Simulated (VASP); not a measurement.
# CaC2 in VASP: notebook, part 2 of 3

VASP 6.6.1. Earlier steps stand in the parts before.

## 3. Single point, PBE

Input file INCAR:

```
PREC = Accurate ; ENCUT = 520
EDIFF = 1E-6 ; ISMEAR = -1
SIGMA = 0.05 ; LREAL = False
LASPH = True ; NELM = 80
ALGO = Normal ; ISIF = 2
LWAVE = False ; LCHARG = False
GGA = PE ; NBANDS = 48
```

Input file KPOINTS:

```
regular mesh
0
Gamma
  3 3 3
```

Input file POSCAR:

```
CaC2
1.0
    5.9863530000     -0.4163840000     -0.7266530000
    0.5679080000      5.6802570000      0.8454950000
    0.3748000000     -0.0757580000      6.0307380000
Ca C
4 8
Direct
    0.3388833296      0.8908454739      0.9432883992
    0.2637088147      0.2189791208      0.3440633716
    0.9205701680      0.5125540021      0.8832964105
    0.7471148615      0.4302849384      0.4076052535
    0.9186580189      0.0285135013      0.1500767539
    0.6685886733      0.1601988298      0.0880949654
   -0.0742209863      0.1099013966      0.7212783935
    0.4672768848      0.4150533970     -0.0495611684
    0.3789521733      0.4243347957      0.7937257074
    0.9316417435      0.8557882632      0.3260983266
    0.7680999033      0.8730692782      0.1581531795
    0.7241180379      0.0790447102      0.7428140034
```

Potentials or basis: VASP PAW PBE potentials, release 64 (Ca_sv, C).

The run is started by

```bash
$ cat potpaw_PBE.64/Ca_sv/POTCAR potpaw_PBE.64/C/POTCAR > POTCAR
$ mpirun -np 1 vasp_std > vasp.out
```

OUTCAR:

```text
PREC = Accurate
   ENCUT = 520
   EDIFF = 1E-6
   ISMEAR = -1
   LREAL = False
   LASPH = True
   NELM = 80
   ISIF = 2
   GGA = PE

 ion  position               nearest neighbor table
   1  0.339  0.891  0.943-
   2  0.264  0.219  0.344-
   3  0.921  0.513  0.883-   4 3.10
   4  0.747  0.430  0.408-   3 3.10
   5  0.919  0.029  0.150-  11 1.28  10 1.35   6 1.68
   6  0.669  0.160  0.088-   5 1.68  11 1.74   8 1.96
   7  0.926  0.110  0.721-  12 1.25
   8  0.467  0.415  0.950-   9 1.05   6 1.96
   9  0.379  0.424  0.794-   8 1.05
  10  0.932  0.856  0.326-   5 1.35  11 1.37
  11  0.768  0.873  0.158-   5 1.28  10 1.37   6 1.74
  12  0.724  0.079  0.743-   7 1.25

  LATTYP: Found a triclinic cell.
 ALAT       =     8.2969746851
 B/A-ratio  =     0.7283194771
 C/A-ratio  =     1.6221123214
 COS(alpha) =     0.0082066896
 COS(beta)  =     0.6641530698
 COS(gamma) =     0.6862944407

  Lattice vectors:

 A1 = (  -6.3611530000,   0.4921420000,  -5.3040850000)
 A2 = (  -0.3748000000,   0.0757580000,  -6.0307380000)
 A3 = ( -12.5406140000,  -4.8474890000,   0.6078110000)

Analysis of symmetry for initial positions (statically):
=====================================================================
 Subroutine PRICEL returns:
 Original cell was already a primitive cell.

 Routine SETGRP: Setting up the symmetry group for a
 triclinic supercell.

 Subroutine GETGRP returns: Found  1 space group operations
 (whereof  1 operations were pure point group operations)
 out of a pool of  2 trial point group operations.

The static configuration has the point symmetry C_1 .

Analysis of symmetry for dynamics (positions and initial velocities):
=====================================================================
 Subroutine PRICEL returns:
 Original cell was already a primitive cell.

 Routine SETGRP: Setting up the symmetry group for a
 triclinic supercell.

 Subroutine GETGRP returns: Found  1 space group operations
 (whereof  1 operations were pure point group operations)
 out of a pool of  2 trial point group operations.

The dynamic configuration has the point symmetry C_1 .

 Subroutine INISYM returns: Found  1 space group operations
 (whereof  1 operations are pure point group operations),
 and found     1 'primitive' translations

----------------------------------------------------------------------------------------

                                     Primitive cell

  volume of cell :     208.3252

  direct lattice vectors                    reciprocal lattice vectors
     5.986353000 -0.416384000 -0.726653000     0.164743361 -0.014919044 -0.010425929
     0.567908000  5.680257000  0.845495000     0.012318013  0.174604296  0.001427832
     0.374800000 -0.075758000  6.030738000     0.018123228 -0.026276722  0.164360770

  length of vectors
     6.044652385  5.770849234  6.042848264     0.165745748  0.175044087  0.167431718

  position of ions in fractional coordinates (direct lattice)
     0.338883330  0.890845474  0.943288399
     0.263708815  0.218979121  0.344063372
[... 60 lines left out ...]
  0.333333 -0.000000  0.333333      2.000000
 -0.333333  0.000000  0.333333      2.000000
 -0.000000  0.333333  0.333333      2.000000
  0.333333  0.333333  0.333333      2.000000
 -0.333333  0.333333  0.333333      2.000000
 -0.000000 -0.333333  0.333333      2.000000
  0.333333 -0.333333  0.333333      2.000000
 -0.333333 -0.333333  0.333333      2.000000
   k-points           NKPTS =     14   k-points in BZ     NKDIM =     14   number of bands    NBANDS=     48
   number of dos      NEDOS =    301   number of ions     NIONS =     12
   total plane-waves  NPLWV = 110592
   dimension x,y,z NGX =    48 NGY =   48 NGZ =   48
   dimension x,y,z NGXF=    96 NGYF=   96 NGZF=   96
   ions per type =               4   8
   NGX,Y,Z   is equivalent  to a cutoff of  13.20, 13.83, 13.21 a.u.
   NGXF,Y,Z  is equivalent  to a cutoff of  26.40, 27.66, 26.41 a.u.
 SYSTEM =  unknown system
   PREC   = accura    normal or accurate (medium, high low for compatibility)
   ISTART =      0    job   : 0-new  1-cont  2-samecut
   ICHARG =      2    charge: 1-file 2-atom 10-const
   ISPIN  =      1    spin polarized calculation?
   LNONCOLLINEAR =      F non collinear calculations
   LSORBIT =      F    spin-orbit coupling
   LASPH  =      T    aspherical Exc in radial PAW
   ENCUT  =  520.0 eV  38.22 Ry    6.18 a.u.  11.24 10.73 11.24*2*pi/ulx,y,z
   NELM   =     80;   NELMIN=  2; NELMDL= -5     # of ELM steps
   EDIFF  = 0.1E-05   stopping-criterion for ELM
   LREAL  =      F    real-space projection
   EDIFFG = 0.1E-04   stopping-criterion for IOM
   NSW    =      0    number of steps for IOM
   IBRION =     -1    ionic relax: 0-MD 1-quasi-New 2-CG
   NFREE  =      0    steps in history (QN), initial steepest desc. (CG)
   ISIF   =      2    stress and relaxation
   ISYM   =      2    0-nonsym 1-usesym 2-fastsym
   POTIM  = 0.5000    time-step for ionic-motion
   TEBEG  =    0.0;   TEEND  =   0.0 temperature during run
   PSTRESS=    0.0 pullay stress
   NELECT =      72.0000    total number of electrons
   NUPDOWN=      -1.0000    fix difference up-down
   EMIN   =  10.00;   EMAX   =-10.00  energy-range for DOS
   EFERMI =   0.00;   METHOD = LEGACY
   ISMEAR =    -1;   SIGMA  =   0.05  broadening in eV -4-tet -1-fermi 0-gaus
   EFERMI_NEDOS =   21; number of points for ismear=-14 and -15
   IALGO  =     38    algorithm
   IMIX   =      4    mixing-type and parameters
     AMIX     =   0.40;   BMIX     =  1.00
     AMIX_MAG =   1.60;   BMIX_MAG =  1.00
  volume/ion in A,a.u.               =      17.36       117.15
  Fermi-wavevector in a.u.,A,eV,Ry     =   1.148872  2.171054 17.958430  1.319907
  Thomas-Fermi vector in A             =   2.285545
   LORBIT       =      0    0 simple, 1 ext, 2 COOP (PROOUT), +10 PAW based schemes
   GGA     = PE    functional components
[... 5 lines left out ...]
 non-spin polarized calculation
  energy-cutoff  :      520.00
  volume of cell :      208.33
 maximum number of plane-waves:      5625
 NGX is ok and might be reduce to    48
   NGX = 23   NGY = 21   NGZ = 23

 number of electron      72.0000001 magnetization

 Free energy of the ion-electron system (eV)
  ---------------------------------------------------
  ext. energy  EPLUGINS =         0.00000000
  ---------------------------------------------------
  free energy    TOTEN  =       -64.59978265 eV

  energy without entropy =      -64.56342789  energy(sigma->0) =      -64.58160527

 E-fermi :   3.4283     XC(G=0):  -8.9595

 val. band max:        3.4130913007   @ k =  -0.3333   0.3333  -0.0000
 cond. band min:       3.4459264480   @ k =  -0.0000   0.3333   0.0000
 fundamental gap:      0.0328351473
 Fermi energy:         3.4282866364

 k-point     1 :       0.0000    0.0000    0.0000
  band No.  band energies     occupation
      1     -38.7963      2.00000
      2     -38.6323      2.00000
      3     -38.5159      2.00000
      4     -38.2712      2.00000
      5     -19.9070      2.00000
      6     -19.8748      2.00000
[... 703 lines left out ...]
     47       6.3437      0.00000
     48       6.4859      0.00000

------------------------ aborting loop because EDIFF is reached ----------------------------------------

  FORCE on cell =-STRESS in cart. coord.  units (eV):
  Direction    XX          YY          ZZ          XY          YZ          ZX
  --------------------------------------------------------------------------------------
  -------------------------------------------------------------------------------------
  Total       14.5362073     -2.7769926     26.7385270      2.1624553     -4.9217839     21.1722384
  in kB      111.7943536    -21.3571590    205.6393588     16.6309059    -37.8522151    162.8304176
  external PRESSURE =      98.6921844 kB  Pullay stress =       0.0000000 kB

 VOLUME and BASIS-vectors are now :
 -----------------------------------------------------------------------------
  energy-cutoff  :      520.00
  volume of cell :      208.33
      direct lattice vectors                 reciprocal lattice vectors
     5.986353000 -0.416384000 -0.726653000     0.164743361 -0.014919044 -0.010425929
     0.567908000  5.680257000  0.845495000     0.012318013  0.174604296  0.001427832
     0.374800000 -0.075758000  6.030738000     0.018123228 -0.026276722  0.164360770

 POSITION                                       TOTAL-FORCE (eV/Angst)
 -----------------------------------------------------------------------------------
      2.88814      4.84766      6.19568         1.423080      0.592840     -0.592822
      1.83197      1.10799      2.06848        -0.283538     -0.543487      0.831231
      6.13300      2.46121      5.09136        -0.423297     -0.719050      0.105707
      4.86963      2.10216      2.27907        -0.524698      0.452845     -0.748475
      5.57185     -0.23192      0.26164         8.109701      9.230863     -1.454959
      4.12640      0.62491      0.18089         0.280276     -1.350611      1.162205
      5.87479      0.18415      3.77004         3.417013      0.424014     -1.842145
      3.38922      2.09104      5.74323        16.485141     -1.917277     26.692949
      2.80701      2.19241      4.87016       -17.762771      3.991613    -26.841577
      6.18537      4.44847      2.01320         2.295644     -3.620326      4.319008
      5.15322      4.62745      1.13381        -9.390172     -6.177957     -1.593384
      4.65812      0.09121      4.02037        -3.626380     -0.363467     -0.037737
 -----------------------------------------------------------------------------------
    total drift:                                0.000242      0.000093     -0.000713

  FREE ENERGIE OF THE ION-ELECTRON SYSTEM (eV)
  ---------------------------------------------------
  free  energy   TOTEN  =       -64.5997826471 eV

  energy  without entropy=      -64.5634278924  energy(sigma->0) =      -64.58160527
```

Run time: 2.8 min. Hardware: 1 thread of Intel Xeon Platinum 8488C (Sapphire Rapids), shared host; peak memory 0.36 GiB.

Results:

* Free energy: -64.5998 eV
* Pressure: 9.9 GPa
* Largest force: 32.433 eV/Å
* Band gap on the k mesh: zero (bands 36 and 37 overlap by 0.07 eV)

Forces in eV/Å, atoms in the order of the input:
```
Ca    1.423   0.593  -0.593
Ca   -0.284  -0.543   0.831
Ca   -0.423  -0.719   0.106
Ca   -0.525   0.453  -0.748
C     8.110   9.231  -1.455
C     0.280  -1.351   1.162
C     3.417   0.424  -1.842
C    16.485  -1.917  26.693
C   -17.763   3.992 -26.842
C     2.296  -3.620   4.319
C    -9.390  -6.178  -1.593
C    -3.626  -0.363  -0.038
```

Levels at points of the mesh, in eV from the Fermi level:
```csv
k point,band 32,band 33,band 34,band 35,band 36,band 37,band 38,band 39,band 40,band 41
"(0.00, 0.00, 0.00)",-2.81,-2.44,-1.33,-0.77,-0.22,0.26,0.68,1.03,1.26,1.41
```

Caveat: the k points lie up to 0.37 Å⁻¹ apart; atoms lie so close that the PAW spheres overlap strongly, which falsifies energies and pressures.

(Part 2 of 3 ends here.)
